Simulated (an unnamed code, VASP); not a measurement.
## Ir4Pt: VASP beside the unnamed code

Contents of INCAR:

```
SYSTEM = Ir4Pt
PREC     = Accurate       ! precision mode
ENCUT    = 600            ! plane-wave cutoff, eV
EDIFF    = 1E-7           ! SCF threshold, eV
ISMEAR   = 0              ! smearing method
SIGMA    = 0.2            ! smearing width, eV
LREAL    = .FALSE.        ! projectors in reciprocal space
LASPH    = .TRUE.         ! aspherical terms in the spheres
NELM     = 80             ! most SCF steps
ALGO     = Normal         ! electronic algorithm
ISIF     = 3              ! what is computed and relaxed
LWAVE    = .FALSE.        ! write WAVECAR
LCHARG   = .FALSE.        ! write CHGCAR
GGA      = PE             ! functional
IBRION   = 2              ! ionic algorithm
NSW      = 36             ! ionic steps
EDIFFG   = -0.08          ! ionic threshold
```

File KPOINTS:

```
regular mesh
0
G
  6 6 2
  0 0 0
```

Contents of POSCAR:

```
Ir4Pt
1.0
    2.8627798000      0.0000000000      0.0000000000
   -1.4313899000      2.4792400300      0.0000000000
    0.0000000000      0.0000000000      9.2052151400
Ir Pt
4 1
Direct
    0.3333333300      0.6666666700      0.8658552800
    0.3333333300      0.6666666700      0.3767953500
    0.6666666700      0.3333333300      0.1341447200
    0.6666666700      0.3333333300      0.6232046500
    0.0000000000      0.0000000000      0.0000000000
```

Input for the unnamed code:

```yaml
crystal:
  lattice:
    - [2.8627798, 0.0, 0.0]
    - [-1.4313899, 2.47924003, 0.0]
    - [0.0, 0.0, 9.20521514]
  atoms:
    - { symbol: Ir, position: [0.33333333, 0.66666667, 0.86585528] }
    - { symbol: Ir, position: [0.33333333, 0.66666667, 0.37679535] }
    - { symbol: Ir, position: [0.66666667, 0.33333333, 0.13414472] }
    - { symbol: Ir, position: [0.66666667, 0.33333333, 0.62320465] }
    - { symbol: Pt, position: [0.0, 0.0, 0.0] }
basis:
  ecutwfc: 420
kpoints:
  mp_grid: { grid: [6, 6, 2] }
hamiltonian:
  xc: pbe
scf:
  occupations: { method: gaussian, width: 0.2 }
  lower_state_search: "off"
output:
  forces: true
  stress: true
  eigenvalues: true
relax:
  adjacent_minimum: "off"
  f_tol: 0.08
  max_steps: 16
  cell: { stress_tol: 0.8 }
```

Change from the starting cell: species swapped into the Co4H type (P-3m1, No. 164).

Alike in both runs: task relaxation of cell and atoms; functional PBE; k mesh 6 × 6 × 2; occupations gaussian, width 0.2 eV; no spin polarisation.

|  | VASP | unnamed code |
| --- | --- | --- |
| version | VASP 6.6.1 | unnamed code |
| potentials or method | VASP PAW PBE potentials, release 64 (Ir, Pt) | scalar-relativistic, plane waves, PAW |
| plane-wave cutoff (eV) | 600 | 420 |
| valence electrons in the cell | 46 | 86 |

```tsv
	VASP	unnamed code	unnamed code less VASP
gap on the k mesh at the Fermi level, each at its own relaxed structure (eV)	none	none	-
relaxed volume (Å³/atom)	14.79	14.79	+0.005
relaxed length of the cell vector where the two differ most in proportion (Å)	11.163	11.166	+0.0033
```

A gap of «none» marks a metal or a gap that the smearing closes. VASP's potentials hold 46 valence electrons a cell and the unnamed code's 86, so a difference there can come from the potentials and not from the codes.

The k mesh is coarse, so the values compare programs but aren't converged. Neither program's run includes spin-orbit coupling. Noted on VASP's run: too few bands were computed for a metal, which touches its energy and stress.

Run times:

- unnamed code: 44 s of wall time on 1 thread of an Intel Xeon Platinum 8488C (Sapphire Rapids), started by `dft run input.yaml --threads 1 --pin off --max-ram 2560MiB --backend cpu --events-out ev --progress --plain --runs-dir out`.

Each time is that of a single run on a shared host, so it is rough. The unnamed code's time covers its whole relaxation, of 13 steps. The unnamed code was a development build. These times show the scale of the cost.
